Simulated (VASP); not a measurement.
Input of a VASP 6.6.1 run:

INCAR

```
SYSTEM = Al12Cl
PREC = Accurate
ENCUT = 520
EDIFF = 1E-6
ISMEAR = 0
SIGMA = 0.1
LREAL = .FALSE.
LASPH = .TRUE.
NELM = 80
ALGO = Fast
ISIF = 2
LWAVE = .FALSE.
LCHARG = .FALSE.
LDIPOL = .TRUE.
IDIPOL = 3
DIPOL = 0.5 0.5 0.305
GGA = PE
IVDW = 12
NBANDS = 34
```

Contents of KPOINTS:

```
regular mesh
0
G
  5 5 1
  0 0 0
```

POSCAR

```
Al12Cl
1.0
    5.6314608543      0.0000000000      0.0000000000
    0.0000000000      5.6314608543      0.0000000000
    0.0000000000      0.0000000000     21.2495691137
Al Cl
12 1
Direct
    0.2500000000      0.2500000000      0.1882391110
    0.2500000000      0.7500000000      0.1882391110
    0.7500000000      0.2500000000      0.1882391110
    0.7500000000      0.7500000000      0.1882391110
    0.0000000000      0.0000000000      0.2857534285
    0.0000000000      0.5000000000      0.2857534285
    0.5000000000      0.0000000000      0.2857534285
    0.5000000000      0.5000000000      0.2857534285
    0.2500000000      0.2500000000      0.3835169113
    0.2500000000      0.7500000000      0.3835169113
    0.7500000000      0.2500000000      0.3835169113
    0.7500000000      0.7500000000      0.3835169113
    0.3333333333      0.4166666667      0.5294022224
```

Potentials or basis: VASP PAW PBE potentials, release 64 (Al, Cl).

The run is started by

```sh
$ cat potpaw_PBE.64/Al/POTCAR potpaw_PBE.64/Cl/POTCAR > POTCAR
$ mpirun -np 1 vasp_std > vasp.out
```

(1) Estimate the band gap on the k mesh.

(2) Predict the largest force.

(3) Predict the dispersion energy per atom.

## Answers

(1) zero (an odd number of electrons rules out a gap without spin polarisation).

(2) 1.746 eV/Å.

(3) -0.210 eV.

Time and hardware: the PBE+D3(BJ) single point behind this (13 atoms in its input) took 13 min on one MPI rank of virtual AMD Turin. The host was shared, so the time is rough.
